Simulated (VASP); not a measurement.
# Te2W in VASP: single point with PBEsol+D3(BJ)

Aim: the single point of Te2W with PBEsol+D3(BJ).

Everything below comes from runs of VASP 6.6.1. Logs are shortened: lines on timing, memory, paths and dates and some standing lists are left out, and cuts for length are marked.

### 1 The cell of the first run

The cell holds a slab with vacuum, 3 atoms: a = 3.447 Å, b = 3.447 Å, c = 25.460 Å, α = 90.00°, β = 90.00°, γ = 120.00°.

### 2 Single point, PBEsol+D3(BJ)

Contents of INCAR:

```
ALGO = Normal ; DIPOL = 0.5 0.5 0.646
EDIFF = 1E-6 ; ENCUT = 400
GGA = PS ; GGA_COMPAT = False
IDIPOL = 3 ; ISIF = 2
ISMEAR = 0 ; IVDW = 12
LASPH = True ; LCHARG = False
LDIPOL = True ; LREAL = False
LWAVE = False ; NBANDS = 20
NELM = 120 ; NELMDL = -8
PREC = Accurate ; SIGMA = 0.04
```

Contents of KPOINTS:

```
k-points
0
Gamma
  12 12 1
```

Contents of POSCAR:

```
Te2W
1.0
    3.4469946668      0.0000000000      0.0000000000
   -1.7234973334      2.9851849482      0.0000000000
    0.0000000000      0.0000000000     25.4600000000
Te W
2 1
Direct
    0.6666666667      0.3333333333      0.5745940708
    0.6666666667      0.3333333333      0.7178976330
    0.3333333333      0.6666666667      0.6462510019
```

Potentials or basis: VASP PAW PBE potentials, release 64 (Te, W_sv).

Started as:

```sh
cat potpaw_PBE.64/Te/POTCAR potpaw_PBE.64/W_sv/POTCAR > POTCAR
mpirun -np 1 vasp_std > vasp.out
```

OUTCAR:

```text
EDIFF = 1E-6
   ENCUT = 400
   GGA = PS
   ISIF = 2
   ISMEAR = 0
   IVDW = 12
   LASPH = True
   LREAL = False
   NELM = 120
   NELMDL = -8
   PREC = Accurate
 IVDW          = 12

 ion  position               nearest neighbor table
   1  0.667  0.333  0.575-   3 2.70   3 2.70   3 2.70   2 3.65
   2  0.667  0.333  0.718-   3 2.70   3 2.70   3 2.70   1 3.65
   3  0.333  0.667  0.646-   2 2.70   2 2.70   2 2.70   1 2.70   1 2.70   1 2.70

  LATTYP: Found a hexagonal cell.
 ALAT       =     3.4469946668
 C/A-ratio  =     7.3861442970

  Lattice vectors:

 A1 = (   3.4469946668,   0.0000000000,   0.0000000000)
 A2 = (  -1.7234973334,   2.9851849482,   0.0000000000)
 A3 = (   0.0000000000,   0.0000000000,  25.4600000000)

Analysis of symmetry for initial positions (statically):
=====================================================================
 Subroutine PRICEL returns:
 Original cell was already a primitive cell.

 Routine SETGRP: Setting up the symmetry group for a
 hexagonal supercell.

 Subroutine GETGRP returns: Found  6 space group operations
 (whereof  6 operations were pure point group operations)
 out of a pool of 24 trial point group operations.

The static configuration has the point symmetry C_3v.

Analysis of symmetry for dynamics (positions and initial velocities):
=====================================================================
 Subroutine PRICEL returns:
 Original cell was already a primitive cell.

 Routine SETGRP: Setting up the symmetry group for a
 hexagonal supercell.

 Subroutine GETGRP returns: Found  6 space group operations
 (whereof  6 operations were pure point group operations)
 out of a pool of 24 trial point group operations.

The dynamic configuration has the point symmetry C_3v.

 Subroutine INISYM returns: Found  6 space group operations
 (whereof  6 operations are pure point group operations),
 and found     1 'primitive' translations

----------------------------------------------------------------------------------------

                                     Primitive cell

  volume of cell :     261.9813

  direct lattice vectors                    reciprocal lattice vectors
     3.446994667  0.000000000  0.000000000     0.290107789  0.167493810  0.000000000
    -1.723497333  2.985184948  0.000000000     0.000000000  0.334987620  0.000000000
     0.000000000  0.000000000 25.460000000     0.000000000  0.000000000  0.039277298

  length of vectors
     3.446994667  3.446994667 25.460000000     0.334987620  0.334987620  0.039277298

  position of ions in fractional coordinates (direct lattice)
     0.666666667  0.333333333  0.574594071
     0.666666667  0.333333333  0.717897633
     0.333333333  0.666666667  0.646251002

  ion indices of the primitive-cell ions
   primitive index   ion index
                 1           1
                 2           2
                 3           3

----------------------------------------------------------------------------------------

 KPOINTS: k-points

Automatic generation of k-mesh.
 Grid dimensions read from file:
 generate k-points for:   12   12    1

 Generating k-lattice:

  Cartesian coordinates                     Fractional coordinates (reciprocal lattice)
     0.024175649  0.013957817  0.000000000     0.083333333 -0.000000000  0.000000000
     0.000000000  0.027915635  0.000000000     0.000000000  0.083333333  0.000000000
     0.000000000  0.000000000  0.039277298     0.000000000  0.000000000  1.000000000

  Length of vectors
     0.027915635  0.027915635  0.039277298

  Shift w.r.t. Gamma in fractional coordinates (k-lattice)
     0.000000000  0.000000000  0.000000000

 Subroutine IBZKPT returns following result:
 ===========================================

 Found     19 irreducible k-points:

 Following reciprocal coordinates:
            Coordinates               Weight
  0.000000  0.000000  0.000000      1.000000
  0.083333 -0.000000  0.000000      6.000000
  0.166667 -0.000000  0.000000      6.000000
  0.250000 -0.000000  0.000000      6.000000
  0.333333 -0.000000  0.000000      6.000000
  0.416667 -0.000000  0.000000      6.000000
[... 11 lines left out ...]
  0.333333  0.250000  0.000000     12.000000
  0.333333  0.333333  0.000000      2.000000
   k-points           NKPTS =     19   k-points in BZ     NKDIM =     19   number of bands    NBANDS=     20
   number of dos      NEDOS =    301   number of ions     NIONS =      3
   total plane-waves  NPLWV =  96768
   dimension x,y,z NGX =    24 NGY =   24 NGZ =  168
   dimension x,y,z NGXF=    48 NGYF=   48 NGZF=  336
   ions per type =               2   1
   NGX,Y,Z   is equivalent  to a cutoff of  11.58, 11.58, 10.97 a.u.
   NGXF,Y,Z  is equivalent  to a cutoff of  23.15, 23.15, 21.94 a.u.
 SYSTEM =  unknown system
   PREC   = accura    normal or accurate (medium, high low for compatibility)
   ISTART =      0    job   : 0-new  1-cont  2-samecut
   ICHARG =      2    charge: 1-file 2-atom 10-const
   ISPIN  =      1    spin polarized calculation?
   LNONCOLLINEAR =      F non collinear calculations
   LSORBIT =      F    spin-orbit coupling
   LASPH  =      T    aspherical Exc in radial PAW
   ENCUT  =  400.0 eV  29.40 Ry    5.42 a.u.   5.62  5.62 41.52*2*pi/ulx,y,z
   NELM   =    120;   NELMIN=  2; NELMDL= -8     # of ELM steps
   EDIFF  = 0.1E-05   stopping-criterion for ELM
   LREAL  =      F    real-space projection
   EDIFFG = 0.1E-04   stopping-criterion for IOM
   NSW    =      0    number of steps for IOM
   IBRION =     -1    ionic relax: 0-MD 1-quasi-New 2-CG
   NFREE  =      0    steps in history (QN), initial steepest desc. (CG)
   ISIF   =      2    stress and relaxation
   ISYM   =      2    0-nonsym 1-usesym 2-fastsym
   POTIM  = 0.5000    time-step for ionic-motion
   TEBEG  =    0.0;   TEEND  =   0.0 temperature during run
   PSTRESS=    0.0 pullay stress
   NELECT =      26.0000    total number of electrons
   NUPDOWN=      -1.0000    fix difference up-down
   EMIN   =  10.00;   EMAX   =-10.00  energy-range for DOS
   EFERMI =   0.00;   METHOD = LEGACY
   ISMEAR =     0;   SIGMA  =   0.04  broadening in eV -4-tet -1-fermi 0-gaus
   EFERMI_NEDOS =   21; number of points for ismear=-14 and -15
   IALGO  =     38    algorithm
   IMIX   =      4    mixing-type and parameters
     AMIX     =   0.40;   BMIX     =  1.00
     AMIX_MAG =   1.60;   BMIX_MAG =  1.00
  volume/ion in A,a.u.               =      87.33       589.31
  Fermi-wavevector in a.u.,A,eV,Ry     =   0.757953  1.432324  7.816457  0.574493
  Thomas-Fermi vector in A             =   1.856415
   LORBIT       =      0    0 simple, 1 ext, 2 COOP (PROOUT), +10 PAW based schemes
   GGA     = PS    functional components
   LHFCALC =     F    Hartree Fock is set to
   AEXX    =    0.0000 exact exchange contribution
   IVDW    =    12    specifies the selected vdW correction
   LEPSILON=     F    determine dielectric tensor
   LRPA    =     F    only Hartree local field effects (RPA)
 non-spin polarized calculation
 Gauss-broadening in eV      SIGMA  =   0.04
  energy-cutoff  :      400.00
  volume of cell :      261.98
 maximum number of plane-waves:      4803
 NGX is ok and might be reduce to    24
   NGX = 11   NGY = 11   NGZ = 83

 dipolmoment           0.000000      0.000000     -0.000000 electrons x Angstroem

 number of electron      25.9999998 magnetization

 dipolmoment           0.000000      0.000000      0.000019 electrons x Angstroem

 Free energy of the ion-electron system (eV)
  ---------------------------------------------------
  ext. energy  EPLUGINS =         0.00000000
  ---------------------------------------------------
  free energy    TOTEN  =       -21.01954031 eV

  energy without entropy =      -21.01954031  energy(sigma->0) =      -21.01954031

 E-fermi :  -0.9084     XC(G=0):  -3.4165

 val. band max:       -1.1444502180   @ k =   0.3333   0.3333   0.0000
 cond. band min:       0.1752386570   @ k =   0.1667   0.1667   0.0000
 fundamental gap:      1.3196888750
 Fermi energy:        -0.9084166619

 k-point     1 :       0.0000    0.0000    0.0000
  band No.  band energies     occupation
      1     -74.9161      2.00000
      2     -39.1949      2.00000
      3     -39.0748      2.00000
      4     -39.0748      2.00000
      5     -14.5299      2.00000
      6     -13.3363      2.00000
[... 12 lines left out ...]
     19       3.2088      0.00000
     20       3.7066      0.00000

 k-point     2 :       0.0833   -0.0000    0.0000
  band No.  band energies     occupation
      1     -74.9157      2.00000
      2     -39.1929      2.00000
      3     -39.0842      2.00000
      4     -39.0770      2.00000
      5     -14.4173      2.00000
      6     -13.2616      2.00000
[... 12 lines left out ...]
     19       3.3366      0.00000
     20       3.8421      0.00000

 k-point     3 :       0.1667   -0.0000    0.0000
  band No.  band energies     occupation
      1     -74.9148      2.00000
      2     -39.1877      2.00000
      3     -39.1100      2.00000
      4     -39.0831      2.00000
      5     -14.0887      2.00000
      6     -13.0440      2.00000
[... 12 lines left out ...]
     19       3.7025      0.00000
     20       4.1845      0.00000

 k-point     4 :       0.2500   -0.0000    0.0000
  band No.  band energies     occupation
      1     -74.9135      2.00000
      2     -39.1805      2.00000
      3     -39.1449      2.00000
      4     -39.0914      2.00000
      5     -13.5747      2.00000
      6     -12.7065      2.00000
[... 314 lines left out ...]
 k-point    18 :       0.3333    0.2500    0.0000
  band No.  band energies     occupation
      1     -74.9104      2.00000
      2     -39.1901      2.00000
      3     -39.1634      2.00000
      4     -39.1480      2.00000
      5     -11.7966      2.00000
      6     -11.5904      2.00000
[... 12 lines left out ...]
     19       4.6263      0.00000
     20       5.8907      0.00000

 k-point    19 :       0.3333    0.3333    0.0000
  band No.  band energies     occupation
      1     -74.9102      2.00000
      2     -39.1794      2.00000
      3     -39.1645      2.00000
      4     -39.1625      2.00000
      5     -11.6634      2.00000
      6     -11.5063      2.00000
[... 12 lines left out ...]
     19       4.0270      0.00000
     20       5.9445      0.00000

------------------------ aborting loop because EDIFF is reached ----------------------------------------

 vacuum level on the upper side and lower side of the slab       (xc-potential included)        -0.006        -0.006

 Edisp (eV)   -1.08388

 E8    (eV) :    -0.7805

  FORCE on cell =-STRESS in cart. coord.  units (eV):
  Direction    XX          YY          ZZ          XY          YZ          ZX
  --------------------------------------------------------------------------------------
  -------------------------------------------------------------------------------------
  Total       0.14958     0.14958     0.17747     0.00000     0.00000     0.00000
  in kB       0.91477     0.91477     1.08535     0.00000     0.00000     0.00000
  external pressure =        0.97 kB  Pullay stress =        0.00 kB

 VOLUME and BASIS-vectors are now :
 -----------------------------------------------------------------------------
  energy-cutoff  :      400.00
  volume of cell :      261.98
      direct lattice vectors                 reciprocal lattice vectors
     3.446994667  0.000000000  0.000000000     0.290107789  0.167493810  0.000000000
    -1.723497333  2.985184948  0.000000000     0.000000000  0.334987620  0.000000000
     0.000000000  0.000000000 25.460000000     0.000000000  0.000000000  0.039277298

 POSITION                                       TOTAL-FORCE (eV/Angst)
 -----------------------------------------------------------------------------------
      1.72350      0.99506     14.62917         0.000000     -0.000000     -0.052971
      1.72350      0.99506     18.27767         0.000000      0.000000      0.056014
     -0.00000      1.99012     16.45355        -0.000000      0.000000     -0.003043
 -----------------------------------------------------------------------------------
    total drift:                                0.000000     -0.000000     -0.000165

  FREE ENERGIE OF THE ION-ELECTRON SYSTEM (eV)
  ---------------------------------------------------
  free  energy   TOTEN  =       -22.1034178191 eV

  energy  without entropy=      -22.1034178191  energy(sigma->0) =      -22.10341782

 vacuum level on the upper side and lower side of the slab         3.569         3.569
```

Run time: 1.9 min. Hardware: 1 thread of Intel Xeon 8481C, shared host; peak memory 0.32 GiB.

What came out:

| Item | Value |
| --- | --- |
| Free energy | -22.1034 eV |
| Largest force | 0.056 eV/Å |
| Band gap on the k mesh | 1.32 eV (least direct gap 1.36 eV) |
| Dispersion energy per atom | -0.361 eV |

Forces in eV/Å, atoms in the order of the input:
```
Te   0.000  0.000 -0.053
Te   0.000  0.000  0.056
W    0.000  0.000 -0.003
```

Levels at points of the mesh, in eV from the valence-band top:
| k point | band 10 | band 11 | band 12 | band 13 | band 14 | band 15 | band 16 | band 17 |
| --- | --- | --- | --- | --- | --- | --- | --- | --- |
| (0.00, 0.00, 0.00) | -1.72 | -0.76 | -0.75 | -0.75 | 3.45 | 3.45 | 3.74 | 3.74 |
| (0.50, 0.00, 0.00) | -2.43 | -1.96 | -1.06 | -0.28 | 2.04 | 2.19 | 3.14 | 3.52 |

Caveat: the PAW data sets were made with another functional, which shifts forces and pressure a little; spin-orbit coupling is left out, which moves the levels of the heavy elements.
